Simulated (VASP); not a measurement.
# CF4 in VASP: further runs, part 2 of 2

VASP 6.6.1.

### 3 Single point, PBE+D3(BJ)

The input, INCAR:

```
PREC     = Accurate       # precision mode
ENCUT    = 520            # plane-wave cutoff, eV
EDIFF    = 1E-6           # SCF threshold, eV
ISMEAR   = -1             # smearing method
SIGMA    = 0.05           # smearing width, eV
LREAL    = F              # projectors in reciprocal space
LASPH    = T              # aspherical terms in the spheres
NELM     = 120            # most SCF steps
ALGO     = Normal         # electronic algorithm
ISIF     = 2              # what is computed and relaxed
LWAVE    = F              # write WAVECAR
LCHARG   = T              # write CHGCAR
GGA      = PE             # functional
IVDW     = 12             # dispersion correction
LELF     = T              # ELF
LVHAR    = T            
NBANDS   = 117            # bands
GGA_COMPAT= F
```

The input, KPOINTS:

```
Automatic mesh
0
Gamma
  1 1 1
```

The input, POSCAR:

```
CF4
1.0
    8.4371370000      0.0000000000      0.0000000000
    0.0000000000      8.4371370000      0.0000000000
    0.0000000000      0.0000000000      8.4371370000
C F
6 24
Direct
    0.7977350611      0.7584918913      0.7622253852
    0.7852071147      0.5436085724      0.3251813974
    0.4675756717      0.3717019174      0.8046094309
    0.1652693325      0.2089808427      0.5243958940
    0.4563988946      0.8496602580      0.1764698143
    0.9425472171      0.2509144986      0.9856542569
    0.7892843271      0.9169816728      0.8168884777
    0.8164736450      0.6757387014      0.8937984532
    0.6625825798      0.7243689417      0.6870814116
    0.9169105586      0.7624742848      0.6502087142
    0.8513907028      0.6843790731      0.2937489340
    0.8869833452      0.4313904112      0.3192670689
    0.6912890000      0.5251900022      0.4631428884
    0.6817715535      0.5290775769      0.2094430848
    0.5505540564      0.4683934847      0.8963467110
    0.3844550586      0.2588911381      0.8749294933
    0.3617696382      0.4724588447      0.7180516329
    0.5703356482      0.3071302505      0.7126943654
    0.2732562005      0.2889013181      0.4161245693
    0.0957789354      0.3130682837      0.6146634812
    0.0530511713      0.1467440910      0.4335712458
    0.2572081027      0.0988842542      0.5973353283
    0.5715682938      0.8919257800      0.0648561236
    0.4126636796      0.6976063089      0.1645463384
    0.5165140734      0.8824320383      0.3123334373
    0.3257147537      0.9279688122      0.1632662833
    1.0684074467      0.2912599381      1.0601819077
    0.8266074143      0.2046665830      1.0796079286
    0.8744316941      0.3684899273      0.9051411634
    0.9865194793      0.1240112612      0.9069427224
```

Potentials or basis: VASP PAW PBE potentials, release 64 (C, F).

Run with:

```
> cat potpaw_PBE.64/C/POTCAR potpaw_PBE.64/F/POTCAR > POTCAR
> mpirun -np 1 vasp_gam > vasp.out
```

Run time: 99 s. Hardware: 1 thread of Intel Xeon (Emerald Rapids), shared host; peak memory 0.56 GiB.

The run converged. Its results:

- Free energy: -152.1207 eV
- Pressure: 1.9 GPa
- Largest force: 3.694 eV/Å
- Dispersion energy per atom: -0.027 eV

Forces on the atoms (eV/Å):
```
C   -0.274  3.630 -0.309
C   -2.880  0.812  0.189
C   -1.387  2.268 -0.871
C    2.244  0.477 -2.895
C    0.960 -0.675 -1.650
C   -1.719 -1.010 -0.089
F   -0.200 -1.221 -0.749
F    0.654 -0.902 -0.661
F    0.151 -0.229  0.442
F   -0.431 -1.046  1.314
F    0.650  0.601  1.640
F    2.062 -1.608  0.484
F    1.735  0.866 -0.879
F   -1.422 -0.814 -1.535
F   -0.412  0.329  1.611
F   -0.402  0.132  0.864
F    0.963 -1.333  0.825
F    1.258 -1.393 -2.284
F   -1.310 -0.724  1.504
F    0.183  0.551  1.345
F   -0.150 -1.053 -0.190
F   -1.107  0.612  0.078
F   -1.377 -0.595  0.350
F    0.783 -0.839 -0.308
F    1.471  0.062  2.785
F   -2.049  2.155 -1.140
F    2.207  2.126  1.916
F   -1.223 -0.778  2.067
F    0.893  0.665 -1.444
F    0.129 -1.065 -2.410
```

Stress tensor (GPa, compression positive):
```
 1.18 -0.41  1.63
-0.41  1.92  2.27
 1.63  2.27  2.48
```

Levels at points of the mesh, in eV from the Fermi level:
| k point | band 93 | band 94 | band 95 | band 96 | band 97 | band 98 | band 99 | band 100 |
| --- | --- | --- | --- | --- | --- | --- | --- | --- |
| (0.00, 0.00, 0.00) | -1.36 | -1.29 | -1.28 | -1.21 | 7.02 | 8.68 | 8.84 | 9.08 |

Caveat: the k points lie up to 0.74 Å⁻¹ apart.

### 4 Single point, PBE+D3(BJ)

The input, INCAR:

```
PREC     = Accurate       # precision mode
ENCUT    = 520            # plane-wave cutoff, eV
EDIFF    = 1E-6           # SCF threshold, eV
ISMEAR   = -1             # smearing method
SIGMA    = 0.05           # smearing width, eV
LREAL    = False          # projectors in reciprocal space
LASPH    = True           # aspherical terms in the spheres
NELM     = 120            # most SCF steps
ALGO     = Normal         # electronic algorithm
ISIF     = 2              # what is computed and relaxed
LWAVE    = False          # write WAVECAR
LCHARG   = False          # write CHGCAR
GGA      = PE             # functional
IVDW     = 12             # dispersion correction
NBANDS   = 117            # bands
GGA_COMPAT= False
```

The input, KPOINTS:

```
regular mesh
0
Gamma
  1 1 1
```

The input, POSCAR:

```
CF4
1.0
    8.4371370000      0.0000000000      0.0000000000
    0.0000000000      8.4371370000      0.0000000000
    0.0000000000      0.0000000000      8.4371370000
C F
6 24
Direct
    0.7542487458      0.8020493208      0.7667174303
    0.8578265352      0.5911958049      0.2770608087
    0.4253694114      0.3361685368      0.8637645685
    0.1841857019      0.2056503290      0.4634036404
    0.4635340163      0.8668106255      0.2100949647
    0.9246027414      0.1896259359      0.9937257153
    0.6378467008      0.8990964589      0.7468410196
    0.8578146829      0.8464364156      0.8837239457
    0.7068155940      0.6627011035      0.7943689903
    0.8528011338      0.8162721549      0.6425639408
    0.9053663583      0.7440083052      0.3057316718
    0.9785665446      0.4834459841      0.2589622522
    0.7722880404      0.5547972019      0.4062634043
    0.7557065863      0.5747447268      0.1471826284
    0.4453406410      0.3303016177      1.0261182200
    0.3473097569      0.2079733919      0.8132498026
    0.3314750015      0.4640792250      0.8365159888
    0.5525334008      0.3613785103      0.7790912960
    0.2565799275      0.3431969873      0.4677771619
    0.0587284526      0.2083526675      0.5596211132
    0.1449543844      0.1762209147      0.3138031301
    0.2720946691      0.0845547488      0.5079566682
    0.5874030492      0.8717293556      0.1171605961
    0.3524299771      0.7824218097      0.1287640582
    0.4859705372      0.7786172015      0.3356351805
    0.4124740418      1.0163518739      0.2421318985
    1.0813265211      0.2053777247      1.0089678525
    0.8756643397      0.1074061023      1.1139797777
    0.8673913912      0.3452355935      0.9718225507
    0.8897686502      0.1225534207      0.8483683505
```

Run with:

```
> cat potpaw_PBE.64/C/POTCAR potpaw_PBE.64/F/POTCAR > POTCAR
> mpirun -np 1 vasp_gam > vasp.out
```

Run time: 2.2 min. Hardware: 1 thread of Intel Xeon 8481C, shared host; peak memory 0.53 GiB.

It converged, with:

* Free energy: -152.6020 eV
* Pressure: 1.4 GPa
* Largest force: 4.573 eV/Å
* Dispersion energy per atom: -0.027 eV

Forces on the atoms (eV/Å):
```
C    4.036  2.144  0.151
C   -1.099 -0.343  0.007
C   -2.108  1.313  0.879
C   -0.706 -0.763 -0.211
C   -2.049 -0.524 -1.217
C    0.893  2.148 -3.241
F   -1.939  1.527  0.153
F   -0.889 -0.302  1.469
F   -1.185 -3.296  0.210
F   -0.106 -0.751 -1.937
F    0.299 -1.240 -1.376
F   -0.696  1.521  0.153
F    0.001 -0.648  0.109
F    1.483  0.829  1.250
F    0.633 -0.396 -1.308
F    0.371 -0.539  0.209
F   -0.441  0.208  0.154
F    1.631 -0.583  0.089
F    0.971  1.076  0.400
F   -0.872  0.327  0.125
F   -0.932  0.117 -0.931
F    1.403 -0.688  0.931
F    1.707  0.564 -0.406
F   -0.930  0.652 -0.534
F    0.969  0.183  1.985
F    0.429 -0.934 -0.041
F    0.512 -0.126 -0.213
F   -1.439 -0.141  0.620
F   -0.160 -1.562  1.262
F    0.211  0.227  1.260
```

Stress tensor (GPa, compression positive):
```
 2.24  0.14 -0.76
 0.14  0.83 -0.43
-0.76 -0.43  1.05
```

Levels at points of the mesh, in eV from the Fermi level:
| k point | band 92 | band 93 | band 94 | band 95 | band 96 | band 97 | band 98 | band 99 | band 100 | band 101 |
| --- | --- | --- | --- | --- | --- | --- | --- | --- | --- | --- |
| (0.00, 0.00, 0.00) | -1.89 | -1.86 | -1.79 | -1.47 | -1.31 | 6.64 | 8.26 | 8.61 | 8.68 | 8.84 |

Caveat: the k points lie up to 0.74 Å⁻¹ apart; the atoms stand as in a frame of molecular dynamics.

### 5 Overview

| cell | pressure (GPa) | largest force (eV/Å) |
| --- | --- | --- |
| as given, atomic positions A | 1.7 | 5.03 |
| as given, atomic positions B | 1.9 | 3.69 |
| as given, atomic positions C | 1.4 | 4.57 |

Alike in all rows: task single point; level PBE+D3(BJ); potentials or basis VASP PAW PBE potentials, release 64 (C, F); no spin polarisation; k mesh 1 × 1 × 1; cutoff (eV) 520; smearing fermi-dirac 0.05 eV.

Caveats: all runs use coarse meshes; the atoms stand as in a frame of molecular dynamics (at least some runs).

Total energies depend on the potentials used, so only differences within one code and one set of settings carry meaning.
